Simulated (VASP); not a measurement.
# TaN (I4/mmm) in VASP: single point with r2SCAN

Aim: the single point of TaN with r2SCAN.

All numbers are computed with VASP 6.6.1; they aren't measurements. Logs are shortened: lines on timing, memory, paths and dates and some standing lists are left out, and cuts for length are marked.

**1. The cell of the first run**

Symmetry: I4/mmm, No. 139, tetragonal system. Conventional cell: a = 2.927 Å, b = 2.927 Å, c = 4.576 Å, α = 90.00°, β = 90.00°, γ = 90.00°. Ta (site symmetry 4/mmm) has 6 N at 2.07 to 2.29 Å within 2.7 Å. Within 2.7 Å of N (site symmetry 4/mmm) lie 6 Ta at 2.07 to 2.29 Å.

**2. Single point, r2SCAN (strain -0.050 along x and y, +0.050 along z)**

POSCAR

```
TaN
1.0
    0.0000000000      2.0700500000      2.2879500000
    2.0700500000      0.0000000000      2.2879500000
    2.0700500000      2.0700500000      0.0000000000
Ta N
1 1
Direct
    0.5000000000      0.5000000000      0.5000000000
    0.0000000000      0.0000000000      0.0000000000
```

INCAR.step1

```
  PREC = Accurate
  ENCUT = 520
  ISMEAR = 0
  SIGMA = 0.15
  LREAL = False
  LASPH = True
  NELM = 100
  NBANDS = 15
  GGA = PE
  ALGO = Normal
  EDIFF = 1E-4
  LWAVE = True
  LCHARG = False
```

INCAR.step2

```
  PREC = Accurate
  ENCUT = 520
  EDIFF = 1E-6
  ISMEAR = 0
  SIGMA = 0.15
  LREAL = False
  LASPH = True
  NELM = 100
  ALGO = Normal
  ISIF = 2
  LWAVE = False
  LCHARG = False
  METAGGA = R2SCAN
  LMIXTAU = True
  NBANDS = 15
  ISTART = 1
```

KPOINTS

```
Automatic mesh
0
Gamma
  18 18 18
```

Potentials or basis: VASP PAW PBE potentials, release 64 (Ta_pv, N).

Run with:

```
$ cat potpaw_PBE.64/Ta_pv/POTCAR potpaw_PBE.64/N/POTCAR > POTCAR
$ cp INCAR.step1 INCAR
$ mpirun -np 1 vasp_std > vasp.out
$ cp INCAR.step2 INCAR
$ mpirun -np 1 vasp_std > vasp.out
```

OUTCAR:

```text
PREC = Accurate
   ENCUT = 520
   EDIFF = 1E-6
   ISMEAR = 0
   LREAL = False
   LASPH = True
   NELM = 100
   ISIF = 2
   METAGGA = R2SCAN
   ISTART = 1

 ion  position               nearest neighbor table
   1  0.500  0.500  0.500-   2 2.07   2 2.07   2 2.07   2 2.07   2 2.29   2 2.29
   2  0.000  0.000  0.000-   1 2.07   1 2.07   1 2.07   1 2.07   1 2.29   1 2.29

  LATTYP: Found a body centered tetragonal cell.
 ALAT       =     2.9274927848
 C/A-ratio  =     1.5630781479

  Lattice vectors:

 A1 = (  -2.0700500000,   0.0000000000,   2.2879500000)
 A2 = (   2.0700500000,   0.0000000000,   2.2879500000)
 A3 = (   0.0000000000,   2.0700500000,  -2.2879500000)

Analysis of symmetry for initial positions (statically):
=====================================================================
 Subroutine PRICEL returns:
 Original cell was already a primitive cell.

 Routine SETGRP: Setting up the symmetry group for a
 body centered tetragonal supercell.

 Subroutine GETGRP returns: Found 16 space group operations
 (whereof 16 operations were pure point group operations)
 out of a pool of 16 trial point group operations.

The static configuration has the point symmetry D_4h.

Analysis of symmetry for dynamics (positions and initial velocities):
=====================================================================
 Subroutine PRICEL returns:
 Original cell was already a primitive cell.

 Routine SETGRP: Setting up the symmetry group for a
 body centered tetragonal supercell.

 Subroutine GETGRP returns: Found 16 space group operations
 (whereof 16 operations were pure point group operations)
 out of a pool of 16 trial point group operations.

The dynamic configuration has the point symmetry D_4h.

 Subroutine INISYM returns: Found 16 space group operations
 (whereof 16 operations are pure point group operations),
 and found     1 'primitive' translations

----------------------------------------------------------------------------------------

                                     Primitive cell

  volume of cell :      19.6082

  direct lattice vectors                    reciprocal lattice vectors
     0.000000000  2.070050000  2.287950000    -0.241540059  0.241540059  0.218536244
     2.070050000  0.000000000  2.287950000     0.241540059 -0.241540059  0.218536244
     2.070050000  2.070050000  0.000000000     0.241540059  0.241540059 -0.218536244

  length of vectors
     3.085420912  3.085420912  2.927492785     0.405513613  0.405513613  0.405513613

  position of ions in fractional coordinates (direct lattice)
     0.500000000  0.500000000  0.500000000
     0.000000000  0.000000000  0.000000000

  ion indices of the primitive-cell ions
   primitive index   ion index
                 1           1
                 2           2

----------------------------------------------------------------------------------------

 KPOINTS: Automatic mesh

Automatic generation of k-mesh.
 Grid dimensions read from file:
 generate k-points for:   18   18   18

 Generating k-lattice:

  Cartesian coordinates                     Fractional coordinates (reciprocal lattice)
    -0.013418892  0.013418892  0.012140902     0.055555556  0.000000000  0.000000000
     0.013418892 -0.013418892  0.012140902     0.000000000  0.055555556  0.000000000
     0.013418892  0.013418892 -0.012140902     0.000000000  0.000000000  0.055555556

  Length of vectors
     0.022528534  0.022528534  0.022528534

  Shift w.r.t. Gamma in fractional coordinates (k-lattice)
     0.000000000  0.000000000  0.000000000

 Subroutine IBZKPT returns following result:
 ===========================================

 Found    480 irreducible k-points:

 Following reciprocal coordinates:
            Coordinates               Weight
  0.000000  0.000000  0.000000      1.000000
  0.055556  0.000000  0.000000      8.000000
  0.111111  0.000000  0.000000      8.000000
  0.166667 -0.000000  0.000000      8.000000
  0.222222  0.000000  0.000000      8.000000
  0.277778  0.000000  0.000000      8.000000
[... 16 lines left out ...]
 -0.277778  0.055556  0.000000      8.000000
 -0.222222  0.055556  0.000000      8.000000
 [... further k-points ...]
   k-points           NKPTS =    480   k-points in BZ     NKDIM =    480   number of bands    NBANDS=     15
   number of dos      NEDOS =    301   number of ions     NIONS =      2
   total plane-waves  NPLWV =  13824
   dimension x,y,z NGX =    24 NGY =   24 NGZ =   24
   dimension x,y,z NGXF=    48 NGYF=   48 NGZF=   48
   ions per type =               1   1
   NGX,Y,Z   is equivalent  to a cutoff of  12.93, 12.93, 13.63 a.u.
   NGXF,Y,Z  is equivalent  to a cutoff of  25.86, 25.86, 27.26 a.u.
 SYSTEM =  unknown system
   PREC   = accura    normal or accurate (medium, high low for compatibility)
   ISTART =      1    job   : 0-new  1-cont  2-samecut
   ICHARG =      0    charge: 1-file 2-atom 10-const
   ISPIN  =      1    spin polarized calculation?
   LNONCOLLINEAR =      F non collinear calculations
   LSORBIT =      F    spin-orbit coupling
   LASPH  =      T    aspherical Exc in radial PAW
   ENCUT  =  520.0 eV  38.22 Ry    6.18 a.u.   5.74  5.74  5.44*2*pi/ulx,y,z
   NELM   =    100;   NELMIN=  2; NELMDL=  0     # of ELM steps
   EDIFF  = 0.1E-05   stopping-criterion for ELM
   LREAL  =      F    real-space projection
   EDIFFG = 0.1E-04   stopping-criterion for IOM
   NSW    =      0    number of steps for IOM
   IBRION =     -1    ionic relax: 0-MD 1-quasi-New 2-CG
   NFREE  =      0    steps in history (QN), initial steepest desc. (CG)
   ISIF   =      2    stress and relaxation
   ISYM   =      2    0-nonsym 1-usesym 2-fastsym
   POTIM  = 0.5000    time-step for ionic-motion
   TEBEG  =    0.0;   TEEND  =   0.0 temperature during run
   PSTRESS=    0.0 pullay stress
   NELECT =      16.0000    total number of electrons
   NUPDOWN=      -1.0000    fix difference up-down
   EMIN   =  10.00;   EMAX   =-10.00  energy-range for DOS
   EFERMI =   0.00;   METHOD = LEGACY
   ISMEAR =     0;   SIGMA  =   0.15  broadening in eV -4-tet -1-fermi 0-gaus
   EFERMI_NEDOS =   21; number of points for ismear=-14 and -15
   IALGO  =     38    algorithm
   IMIX   =      4    mixing-type and parameters
     AMIX     =   0.40;   BMIX     =  1.00
     AMIX_MAG =   1.60;   BMIX_MAG =  1.00
  volume/ion in A,a.u.               =       9.80        66.16
  Fermi-wavevector in a.u.,A,eV,Ry     =   1.529803  2.890908 31.841665  2.340296
  Thomas-Fermi vector in A             =   2.637373
   LORBIT       =      0    0 simple, 1 ext, 2 COOP (PROOUT), +10 PAW based schemes
   METAGGA = R2SCAN    functional components
   LHFCALC =     F    Hartree Fock is set to
   AEXX    =    0.0000 exact exchange contribution
   IVDW    =     0    specifies the selected vdW correction
   LEPSILON=     F    determine dielectric tensor
   LRPA    =     F    only Hartree local field effects (RPA)
 non-spin polarized calculation
 Gauss-broadening in eV      SIGMA  =   0.15
  energy-cutoff  :      520.00
  volume of cell :       19.61
 maximum number of plane-waves:       549
   NGX = 11   NGY = 11   NGZ = 11

 number of electron      15.9999997 magnetization

 Free energy of the ion-electron system (eV)
  ---------------------------------------------------
  ext. energy  EPLUGINS =         0.00000000
  ---------------------------------------------------
  free energy    TOTEN  =       -59.14273400 eV

  energy without entropy =      -59.13408260  energy(sigma->0) =      -59.13840830

 E-fermi :  10.5040     XC(G=0): -14.9676

 val. band max:       10.5038005123   @ k =  -0.1667   0.1111   0.0000
 cond. band min:      10.5057827509   @ k =   0.1667   0.1667   0.0000
 fundamental gap:      0.0019822386
 Fermi energy:        10.5040154422

 k-point     1 :       0.0000    0.0000    0.0000
  band No.  band energies     occupation
      1     -26.4268      2.00000
      2     -26.3757      2.00000
      3     -26.3757      2.00000
      4     -10.2082      2.00000
      5       5.8445      2.00000
      6       6.3188      2.00000
      7       6.3188      2.00000
      8       7.2804      2.00000
      9       8.6988      2.00000
     10       8.6988      2.00000
     11       8.9955      2.00000
     12      11.4353      0.00000
     13      14.2559      0.00000
     14      20.4491      0.00000
     15      20.6781      0.00000

 k-point     2 :       0.0556    0.0000    0.0000
  band No.  band energies     occupation
      1     -26.4453      2.00000
      2     -26.4045      2.00000
      3     -26.3760      2.00000
      4     -10.1151      2.00000
      5       5.4737      2.00000
      6       5.8597      2.00000
      7       6.0149      2.00000
      8       7.5946      2.00000
      9       8.8027      2.00000
     10       8.8093      2.00000
     11       9.3702      2.00000
     12      11.8205      0.00000
     13      14.4857      0.00000
     14      20.4492      0.00000
     15      20.9455      0.00000

 k-point     3 :       0.1111    0.0000    0.0000
  band No.  band energies     occupation
      1     -26.5496      2.00000
      2     -26.4348      2.00000
      3     -26.3771      2.00000
      4      -9.8450      2.00000
      5       4.6362      2.00000
      6       5.0521      2.00000
      7       5.3189      2.00000
      8       8.1190      2.00000
      9       9.0106      2.00000
     10       9.0762      2.00000
     11      10.2754      1.96887
     12      12.7905      0.00000
     13      15.1046      0.00000
     14      20.4491      0.00000
     15      21.6973      0.00000

 k-point     4 :       0.1667   -0.0000    0.0000
  band No.  band energies     occupation
      1     -26.7240      2.00000
      2     -26.4613      2.00000
      3     -26.3787      2.00000
      4      -9.4235      2.00000
      5       3.6050      2.00000
      6       4.2467      2.00000
      7       4.5154      2.00000
      8       8.7358      2.00000
      9       9.2942      2.00000
     10       9.4880      2.00000
     11      11.3808      0.00000
     12      14.0670      0.00000
     13      15.9499      0.00000
     14      20.4491      0.00000
     15      22.7690      0.00000
[... 307 lines left out ...]
 k-point    22 :      -0.3333    0.0556    0.0000
  band No.  band energies     occupation
      1     -27.4253      2.00000
      2     -26.5878      2.00000
      3     -26.3715      2.00000
      4      -7.3341      2.00000
      5       0.1372      2.00000
      6       2.1900      2.00000
      7       2.3151      2.00000
      8      10.8946      0.00023
      9      11.3330      0.00000
     10      12.4920      0.00000
     11      14.1870      0.00000
     12      17.9795      0.00000
     13      19.4358      0.00000
     14      20.4473      0.00000
     15      24.0717      0.00000

 k-point    23 :      -0.2778    0.0556    0.0000
  band No.  band energies     occupation
      1     -27.2564      2.00000
      2     -26.5596      2.00000
      3     -26.3658      2.00000
      4      -7.9131      2.00000
      5       1.0029      2.00000
      6       2.6040      2.00000
      7       2.7653      2.00000
      8      10.2129      1.99395
      9      10.6702      0.11709
     10      11.5495      0.00000
     11      13.1674      0.00000
     12      18.0667      0.00000
     13      18.2148      0.00000
     14      20.4482      0.00000
     15      24.2186      0.00000

 k-point    24 :      -0.2222    0.0556    0.0000
  band No.  band energies     occupation
      1     -27.0560      2.00000
      2     -26.5272      2.00000
      3     -26.3625      2.00000
      4      -8.5184      2.00000
      5       1.9990      2.00000
      6       3.1614      2.00000
      7       3.3385      2.00000
      8       9.6967      2.00000
      9      10.0441      1.99999
     10      10.5802      0.47233
     11      12.0374      0.00000
     12      16.8316      0.00000
     13      17.6024      0.00000
     14      20.4489      0.00000
     15      24.1507      0.00000

 [... further k-points ...]
[... 5 lines left out ...]
  --------------------------------------------------------------------------------------
  -------------------------------------------------------------------------------------
  Total        8.3624125      8.3624125      0.2880541      0.0000000     -0.0000000      0.0000000
  in kB      683.2882850    683.2882850     23.5367514      0.0000000     -0.0000000      0.0000000
  external PRESSURE =     463.3711071 kB  Pullay stress =       0.0000000 kB

 VOLUME and BASIS-vectors are now :
 -----------------------------------------------------------------------------
  energy-cutoff  :      520.00
  volume of cell :       19.61
      direct lattice vectors                 reciprocal lattice vectors
     0.000000000  2.070050000  2.287950000    -0.241540059  0.241540059  0.218536244
     2.070050000  0.000000000  2.287950000     0.241540059 -0.241540059  0.218536244
     2.070050000  2.070050000  0.000000000     0.241540059  0.241540059 -0.218536244

 POSITION                                       TOTAL-FORCE (eV/Angst)
 -----------------------------------------------------------------------------------
      2.07005      2.07005      2.28795        -0.000000      0.000000      0.000000
      0.00000      0.00000      0.00000         0.000000     -0.000000     -0.000000
 -----------------------------------------------------------------------------------
    total drift:                                0.000000     -0.000000     -0.000000

  FREE ENERGIE OF THE ION-ELECTRON SYSTEM (eV)
  ---------------------------------------------------
  free  energy   TOTEN  =       -59.1427340001 eV

  energy  without entropy=      -59.1340826043  energy(sigma->0) =      -59.13840830
```

It took 4.5 min on 1 thread of Intel Xeon Platinum 8259CL at 2.50GHz (Skylake/Cascade Lake), shared host; peak memory 0.26 GiB.

Results:

```yaml
Free_energy: -59.1427 eV
Pressure: 46.3 GPa
Band_gap_on_the_k_mesh: zero (bands 8 and 9 overlap by 4.09 eV)
```

Levels at points of the mesh, in eV from the Fermi level:
| k point | band 6 | band 7 | band 8 | band 9 | band 10 | band 11 |
| --- | --- | --- | --- | --- | --- | --- |
| (0.00, 0.00, 0.00) | -4.19 | -4.19 | -3.22 | -1.81 | -1.81 | -1.51 |
| (0.50, 0.00, 0.00) | -8.74 | -8.70 | 2.02 | 2.45 | 2.91 | 4.27 |
| (0.50, 0.50, 0.00) | -6.06 | -4.80 | -4.80 | 2.50 | 4.01 | 4.01 |
| (0.50, 0.00, 0.50) | -6.16 | -5.50 | -5.03 | 2.09 | 3.18 | 4.93 |

Caveat: the cell differs from its parent crystal (strain -0.050 along x and y, +0.050 along z); the stress differs along the axes, from 2 to 68 GPa; the PAW data sets were made with another functional, which shifts forces and pressure a little; spin-orbit coupling is left out, which moves the levels of the heavy elements.
